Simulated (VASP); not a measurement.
# Cr (Im-3m) in VASP: notebook

Cr is run at these levels: PBEsol; tasks: single point.

All numbers are computed with VASP 6.6.1; they aren't measurements. Logs are shortened: lines on timing, memory, paths and dates and some standing lists are left out, and cuts for length are marked.

### Step 1. The cell of the first run

It takes space group Im-3m (No. 229, cubic). The conventional cell has a = 2.825 Å, b = 2.825 Å, c = 2.825 Å, α = 90.00°, β = 90.00°, γ = 90.00°. Cr (site symmetry m-3m) has 14 Cr at 2.45 to 2.83 Å within 3.2 Å.

### Step 2. Single point, PBEsol, collinear spin, ferromagnetic start

File INCAR:

```
  PREC = Accurate
  ENCUT = 500
  EDIFF = 1E-6
  ISMEAR = -1
  SIGMA = 0.1
  LREAL = False
  LASPH = True
  NELM = 200
  ALGO = Normal
  ISIF = 2
  LWAVE = False
  LCHARG = True
  ISPIN = 2
  MAGMOM = 3
  LORBIT = 11
  LMAXMIX = 4
  GGA = PS
  LELF = True
  LVHAR = True
  NBANDS = 16
  GGA_COMPAT = False
```

File KPOINTS:

```
regular mesh
0
Gamma
  14 14 14
```

File POSCAR:

```
Cr
1.0
   -1.4125141895      1.4125141895      1.4125141895
    1.4125141895     -1.4125141895      1.4125141895
    1.4125141895      1.4125141895     -1.4125141895
Cr
1
Direct
    0.0000000000      0.0000000000      0.0000000000
```

Potentials or basis: VASP PAW PBE potentials, release 64 (Cr_pv).

On the command line:

```sh
> cat potpaw_PBE.64/Cr_pv/POTCAR > POTCAR
> mpirun -np 1 vasp_std > vasp.out
```

OUTCAR:

```text
PREC = Accurate
   ENCUT = 500
   EDIFF = 1E-6
   ISMEAR = -1
   LREAL = False
   LASPH = True
   NELM = 200
   ISIF = 2
   ISPIN = 2
   LORBIT = 11
   GGA = PS

 ion  position               nearest neighbor table
   1  0.000  0.000  0.000-

  LATTYP: Found a body centered cubic cell.
 ALAT       =     2.8250283790

  Lattice vectors:

 A1 = (  -1.4125141895,   1.4125141895,   1.4125141895)
 A2 = (   1.4125141895,  -1.4125141895,   1.4125141895)
 A3 = (   1.4125141895,   1.4125141895,  -1.4125141895)

Analysis of symmetry for initial positions (statically):
=====================================================================
 Subroutine PRICEL returns:
 Original cell was already a primitive cell.

 Routine SETGRP: Setting up the symmetry group for a
 body centered cubic supercell.

 Subroutine GETGRP returns: Found 48 space group operations
 (whereof 48 operations were pure point group operations)
 out of a pool of 48 trial point group operations.

The static configuration has the point symmetry O_h .

Analysis of symmetry for dynamics (positions and initial velocities):
=====================================================================
 Subroutine PRICEL returns:
 Original cell was already a primitive cell.

 Routine SETGRP: Setting up the symmetry group for a
 body centered cubic supercell.

 Subroutine GETGRP returns: Found 48 space group operations
 (whereof 48 operations were pure point group operations)
 out of a pool of 48 trial point group operations.

The dynamic configuration has the point symmetry O_h .

Analysis of structural, dynamic, and magnetic symmetry:
=====================================================================
 Subroutine PRICEL returns:
 Original cell was already a primitive cell.

 Routine SETGRP: Setting up the symmetry group for a
 body centered cubic supercell.

 Subroutine GETGRP returns: Found 48 space group operations
 (whereof 48 operations were pure point group operations)
 out of a pool of 48 trial point group operations.

The overall configuration has the point symmetry O_h .

 Subroutine INISYM returns: Found 48 space group operations
 (whereof 48 operations are pure point group operations),
 and found     1 'primitive' translations

----------------------------------------------------------------------------------------

                                     Primitive cell

  volume of cell :      11.2730

  direct lattice vectors                    reciprocal lattice vectors
[... 101 lines left out ...]
   EFERMI_NEDOS =   21; number of points for ismear=-14 and -15
   IALGO  =     38    algorithm
   IMIX   =      4    mixing-type and parameters
     AMIX     =   0.40;   BMIX     =  1.00
     AMIX_MAG =   1.60;   BMIX_MAG =  1.00
  volume/ion in A,a.u.               =      11.27        76.07
  Fermi-wavevector in a.u.,A,eV,Ry     =   1.671562  3.158794 38.016294  2.794119
  Thomas-Fermi vector in A             =   2.756863
   LORBIT       =     11    0 simple, 1 ext, 2 COOP (PROOUT), +10 PAW based schemes
   GGA     = PS    functional components
   LHFCALC =     F    Hartree Fock is set to
   AEXX    =    0.0000 exact exchange contribution
   IVDW    =     0    specifies the selected vdW correction
   LEPSILON=     F    determine dielectric tensor
   LRPA    =     F    only Hartree local field effects (RPA)
 spin polarized calculation
  energy-cutoff  :      500.00
  volume of cell :       11.27
 maximum number of plane-waves:       321
 NGX is ok and might be reduce to    18

 number of electron      12.0000009 magnetization       0.0005276

 number of electron      12.0000009 magnetization      -0.0001299

 Free energy of the ion-electron system (eV)
  ---------------------------------------------------
  ext. energy  EPLUGINS =         0.00000000
  ---------------------------------------------------
  free energy    TOTEN  =       -10.25110593 eV

  energy without entropy =      -10.22435414  energy(sigma->0) =      -10.23773003

 E-fermi :  11.2115     XC(G=0): -13.9773

 val. band max:       11.1139682129   @ k =  -0.1429   0.1429   0.1429
 cond. band min:      11.2144044148   @ k =   0.5000   0.5000   0.2857
 fundamental gap:      0.1004362019
 Fermi energy:        11.2115467886

 spin component 1

 k-point     1 :       0.0000    0.0000    0.0000
  band No.  band energies     occupation
      1     -31.3681      1.00000
      2     -31.3681      1.00000
      3     -31.3681      1.00000
      4       3.2038      1.00000
      5      10.2364      0.99994
      6      10.2364      0.99994
[... 435 lines left out ...]
      5       8.8064      1.00000
      6       9.2837      1.00000
[... 8 lines left out ...]
     15      39.3938      0.00000
     16      48.9520      0.00000

 [... further k-points ...]

 spin component 2

 k-point     1 :       0.0000    0.0000    0.0000
  band No.  band energies     occupation
      1     -31.3683      1.00000
      2     -31.3683      1.00000
      3     -31.3683      1.00000
      4       3.2035      1.00000
      5      10.2365      0.99994
      6      10.2365      0.99994
[... 435 lines left out ...]
      5       8.8063      1.00000
      6       9.2836      1.00000
[... 8 lines left out ...]
     15      39.3935      0.00000
     16      48.9521      0.00000

 [... further k-points ...]

------------------------ aborting loop because EDIFF is reached ----------------------------------------

  FORCE on cell =-STRESS in cart. coord.  units (eV):
  Direction    XX          YY          ZZ          XY          YZ          ZX
  --------------------------------------------------------------------------------------
  -------------------------------------------------------------------------------------
  Total       -0.2659756     -0.2659756     -0.2659756      0.0000000      0.0000000     -0.0000000
  in kB      -37.8019201    -37.8019201    -37.8019201      0.0000000      0.0000000     -0.0000000
  external PRESSURE =     -37.8019201 kB  Pullay stress =       0.0000000 kB

 VOLUME and BASIS-vectors are now :
 -----------------------------------------------------------------------------
  energy-cutoff  :      500.00
  volume of cell :       11.27
      direct lattice vectors                 reciprocal lattice vectors
    -1.412514189  1.412514189  1.412514189     0.000000000  0.353978745  0.353978745
     1.412514189 -1.412514189  1.412514189     0.353978745  0.000000000  0.353978745
     1.412514189  1.412514189 -1.412514189     0.353978745  0.353978745  0.000000000

 POSITION                                       TOTAL-FORCE (eV/Angst)
 -----------------------------------------------------------------------------------
      0.00000      0.00000      0.00000         0.000000     -0.000000     -0.000000
 -----------------------------------------------------------------------------------
    total drift:                                0.000000     -0.000000     -0.000000

  FREE ENERGIE OF THE ION-ELECTRON SYSTEM (eV)
  ---------------------------------------------------
  free  energy   TOTEN  =       -10.2511059316 eV

  energy  without entropy=      -10.2243541367  energy(sigma->0) =      -10.23773003

 total charge

# of ion       s       p       d       tot
------------------------------------------
    1        0.439   6.424   4.245  11.109

 magnetization (x)

# of ion       s       p       d       tot
------------------------------------------
    1       -0.000  -0.000   0.000   0.000
```

OSZICAR:

```text
N       E                     dE             d eps       ncg     rms          rms(c)
DAV:   1     0.771274321074E+02    0.77127E+02   -0.59690E+03  6856   0.836E+02
DAV:   2    -0.919720106108E+01   -0.86325E+02   -0.82386E+02  7216   0.243E+02
DAV:   3    -0.105856651481E+02   -0.13885E+01   -0.13865E+01  7576   0.338E+01
DAV:   4    -0.105901905072E+02   -0.45254E-02   -0.45253E-02  7768   0.192E+00
DAV:   5    -0.105902212020E+02   -0.30695E-04   -0.30697E-04  7568   0.141E-01    0.196E+01
DAV:   6    -0.102212013335E+02    0.36902E+00   -0.20974E+00  6832   0.264E+01    0.416E+00
DAV:   7    -0.102537153418E+02   -0.32514E-01   -0.13217E-01  7000   0.286E+00    0.245E+00
DAV:   8    -0.102566609056E+02   -0.29456E-02   -0.72156E-03  7208   0.862E-01    0.926E-01
DAV:   9    -0.102507933217E+02    0.58676E-02   -0.21948E-03  7536   0.486E-01    0.242E-01
DAV:  10    -0.102510937935E+02   -0.30047E-03   -0.51544E-04  7120   0.162E-01    0.474E-02
DAV:  11    -0.102511050915E+02   -0.11298E-04   -0.10406E-05  7984   0.286E-02    0.166E-02
DAV:  12    -0.102511059316E+02   -0.84016E-06   -0.92390E-07  5960   0.729E-03
   1 F= -.10251106E+02 E0= -.10237730E+02  d E =-.267518E-01  mag=    -0.0001
```

stdout:

```text
POSCAR found type information on POSCAR Cr
 POSCAR found :  1 types and       1 ions
 scaLAPACK will be used
 -----------------------------------------------------------------------------
|                                                                             |
|                                                                             |
|     You enforced a specific xc type in the INCAR file but a different       |
|     I HOPE YOU KNOW WHAT YOU ARE DOING!                                     |
|                                                                             |
 -----------------------------------------------------------------------------

 LDA part: xc-table for (Slater+PW92), standard interpolation
 POSCAR, INCAR and KPOINTS ok, starting setup
 FFT: planning ... GRIDC
 FFT: planning ... GRID_SOFT
 FFT: planning ... GRID
 WAVECAR not read
 entering main loop
```

Wall time 36 s (1 thread of Intel Xeon 8481C, shared host); peak memory 0.14 GiB.

Results:

| Item | Value |
| --- | --- |
| Free energy | -10.2511 eV |
| Pressure | -3.8 GPa |
| Band gap on the k mesh | zero (filled and empty bands overlap) |
| Net moment | 0.00 μB per cell |
| Valence electrons inside the program's atomic spheres | Cr 11.11 |

Caveat: the cell stands under tension; an empty level that is flat over the whole mesh can mark a ghost state of the potentials, or a narrow d or f band; the moments typed at the start vanished in this run; the PAW data sets were made with another functional, which shifts forces and pressure a little.

### Step 3. Single point, PBEsol, collinear spin, ferromagnetic start

This run uses another cell than the first one, of 12.35 Å³/atom.

File INCAR:

```
SYSTEM = Cr
  ALGO = Normal
  EDIFF = 1E-6
  ENCUT = 500
  GGA = PS
  GGA_COMPAT = .FALSE.
  ISIF = 2
  ISMEAR = -1
  ISPIN = 2
  LASPH = .TRUE.
  LCHARG = .TRUE.
  LELF = .TRUE.
  LMAXMIX = 4
  LORBIT = 11
  LREAL = .FALSE.
  LVHAR = .TRUE.
  LWAVE = .FALSE.
  MAGMOM = 3
  NBANDS = 16
  NELM = 200
  PREC = Accurate
  SIGMA = 0.1
```

File KPOINTS:

```
k-points
0
G
  14 14 14
  0 0 0
```

File POSCAR:

```
Cr
1.0
   -1.4562276612      1.4562276612      1.4562276612
    1.4562276612     -1.4562276612      1.4562276612
    1.4562276612      1.4562276612     -1.4562276612
Cr
1
Direct
    0.0000000000      0.0000000000      0.0000000000
```

Potentials or basis: VASP PAW PBE potentials, release 64 (Cr_pv).

On the command line:

```sh
> cat potpaw_PBE.64/Cr_pv/POTCAR > POTCAR
> mpirun -np 1 vasp_std > vasp.out
```

Wall time 17 s (1 thread of Intel Xeon 8481C, shared host); peak memory 0.14 GiB.

Results (log left out):

```
Free energy                                           : -10.1549 eV
Pressure                                              : -23.9 GPa
Band gap on the k mesh                                : zero (filled and empty bands overlap)
Net moment                                            : 0.00 μB per cell
Valence electrons inside the program's atomic spheres : Cr 10.92
```

Levels at points of the mesh, in eV from the Fermi level:
Spin up:
| k point | band 2 | band 3 | band 4 | band 5 | band 6 | band 7 | band 8 | band 9 | band 10 | band 11 |
| --- | --- | --- | --- | --- | --- | --- | --- | --- | --- | --- |
| (0.00, 0.00, 0.00) | -42.68 | -42.68 | -7.65 | -0.84 | -0.84 | -0.84 | 1.01 | 1.01 | 7.04 | 21.75 |
| (0.50, 0.00, 0.00) | -42.92 | -42.69 | -4.15 | -2.26 | 0.94 | 1.00 | 1.31 | 2.58 | 7.03 | 9.12 |
| (0.50, 0.50, 0.50) | -43.20 | -43.20 | -3.96 | -3.96 | 2.23 | 2.23 | 2.23 | 7.03 | 9.96 | 9.96 |
Spin down:
```tsv
k point	band 2	band 3	band 4	band 5	band 6	band 7	band 8	band 9	band 10	band 11
(0.00, 0.00, 0.00)	-42.68	-42.68	-7.65	-0.84	-0.84	-0.84	1.01	1.01	7.04	21.75
(0.50, 0.00, 0.00)	-42.92	-42.69	-4.15	-2.26	0.94	1.01	1.31	2.58	7.03	9.12
(0.50, 0.50, 0.50)	-43.20	-43.20	-3.96	-3.96	2.23	2.23	2.23	7.03	9.96	9.96
```

Caveat: the cell stands under tension; an empty level that is flat over the whole mesh can mark a ghost state of the potentials, or a narrow d or f band; the moments typed at the start vanished in this run; the PAW data sets were made with another functional, which shifts forces and pressure a little.

### Step 4. Single point, PBEsol, collinear spin, ferromagnetic start

This run uses another cell than the first one, of 11.63 Å³/atom.

File INCAR:

```
SYSTEM = Cr
PREC     = Accurate       ! precision mode
ENCUT    = 500            ! plane-wave cutoff, eV
EDIFF    = 1E-6           ! SCF threshold, eV
ISMEAR   = -1             ! smearing method
SIGMA    = 0.1            ! smearing width, eV
LREAL    = .FALSE.        ! projectors in reciprocal space
LASPH    = .TRUE.         ! aspherical terms in the spheres
NELM     = 200            ! most SCF steps
ALGO     = Normal         ! electronic algorithm
ISIF     = 2              ! what is computed and relaxed
LWAVE    = .FALSE.        ! write WAVECAR
LCHARG   = .FALSE.        ! write CHGCAR
ISPIN    = 2              ! spin polarisation
MAGMOM   = 3              ! initial moments
LORBIT   = 11             ! projections on sites
LMAXMIX  = 4              ! l up to which the mixer works
GGA      = PS             ! functional
NBANDS   = 16             ! bands
GGA_COMPAT= .FALSE.
```

File KPOINTS:

```
regular mesh
0
G
  14 14 14
  0 0 0
```

File POSCAR:

```
Cr
1.0
   -1.4273838526      1.4273838526      1.4273838526
    1.4273838526     -1.4273838526      1.4273838526
    1.4273838526      1.4273838526     -1.4273838526
Cr
1
Direct
    0.0000000000      0.0000000000      0.0000000000
```

On the command line:

```sh
> cat potpaw_PBE.64/Cr_pv/POTCAR > POTCAR
> mpirun -np 1 vasp_std > vasp.out
```

Wall time 15 s (1 thread of Intel Xeon 8481C, shared host); peak memory 0.14 GiB.

It converged, with:

* Free energy: -10.2344 eV
* Pressure: -11.6 GPa
* Band gap on the k mesh: zero (filled and empty bands overlap)
* Net moment: 0.00 μB per cell
* Valence electrons inside the program's atomic spheres: Cr 11.04

Levels at points of the mesh, in eV from the Fermi level:
Spin up:
| k point | band 2 | band 3 | band 4 | band 5 | band 6 | band 7 | band 8 | band 9 | band 10 | band 11 |
| --- | --- | --- | --- | --- | --- | --- | --- | --- | --- | --- |
| (0.00, 0.00, 0.00) | -42.62 | -42.62 | -7.89 | -0.93 | -0.93 | -0.93 | 1.08 | 1.08 | 7.06 | 22.20 |
| (0.50, 0.00, 0.00) | -42.90 | -42.62 | -4.45 | -2.47 | 1.06 | 1.09 | 1.41 | 2.81 | 7.05 | 9.80 |
| (0.50, 0.50, 0.50) | -43.24 | -43.24 | -4.33 | -4.33 | 2.42 | 2.42 | 2.42 | 7.05 | 10.47 | 10.47 |
Spin down:
| k point | band 4 | band 5 | band 6 | band 7 | band 8 | band 9 |
| --- | --- | --- | --- | --- | --- | --- |
| (0.00, 0.00, 0.00) | -7.89 | -0.93 | -0.93 | -0.93 | 1.08 | 1.08 |
| (0.50, 0.00, 0.00) | -4.45 | -2.47 | 1.06 | 1.09 | 1.42 | 2.81 |
| (0.50, 0.50, 0.50) | -4.33 | -4.33 | 2.42 | 2.42 | 2.42 | 7.06 |

Caveat: the cell stands under tension; an empty level that is flat over the whole mesh can mark a ghost state of the potentials, or a narrow d or f band; the moments typed at the start vanished in this run; the PAW data sets were made with another functional, which shifts forces and pressure a little.

The gap in the log of VASP goes by the Fermi energy; the results here count the filled bands.